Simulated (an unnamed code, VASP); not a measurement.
# One calculation of CuSbSe4, two programs

```
CELL_PARAMETERS angstrom
2.48252 1.43328 6.33579
-2.48252 1.43328 6.33579
0.00000 -2.86657 6.33579
ATOMIC_POSITIONS crystal
Cu 0.50000 0.50000 0.50000
Sb 0.00000 0.00000 0.00000
Se 0.37681 0.37681 0.37681
Se 0.62319 0.62319 0.62319
Se 0.83964 0.83964 0.83964
Se 0.16036 0.16036 0.16036
```

Alike in both runs: functional PBE; k mesh 3 × 3 × 3; occupations gaussian, width 0.15 eV; collinear spin.

The unnamed code relaxed the structure, and its values are those at the end. VASP's run is a single point on that final structure, the one shown.

|  | VASP | unnamed code |
| --- | --- | --- |
| version | VASP 6.6.1 | unnamed code |
| potentials or method | VASP PAW PBE potentials, release 64 (Cu, Sb, Se) | scalar-relativistic, plane waves, PAW |
| plane-wave cutoff (eV) | 520 | 420 |
| valence electrons in the cell | 40 | 98 |

VASP gave:

* gap on the k mesh at the Fermi level (eV): none
* pressure (GPa): 0.1
* rms of the force components (eV/Å): 0.032
* net moment per atom (μB): 0.00

Task: Estimate the unnamed code's values.

Result: gap on the k mesh at the Fermi level (eV): none; pressure (GPa): 0.1; rms of the force components (eV/Å): 0.020; net moment per atom (μB): 0.00.

A gap of «none» marks a metal or a gap that the smearing closes. VASP's potentials hold 40 valence electrons a cell and the unnamed code's 98, so a difference there can come from the potentials and not from the codes. The unnamed code's warnings: filled band counts differ across k points, seeded moment not kept.

The k mesh is coarse, so the values compare programs but aren't converged. Neither program's run includes spin-orbit coupling.

How long it took:

- unnamed code: 148 s of wall time on 1 thread of an Arm Neoverse V1, started by `dft run input.yaml --threads 1 --pin off --max-ram 2560MiB --backend cpu --events-out ev --progress --plain --runs-dir out`.

Each time is that of a single run on a host shared with other jobs, which can slow it. The unnamed code's time covers its whole relaxation, of 15 steps. The unnamed code was a development build. These times show the scale of the cost.
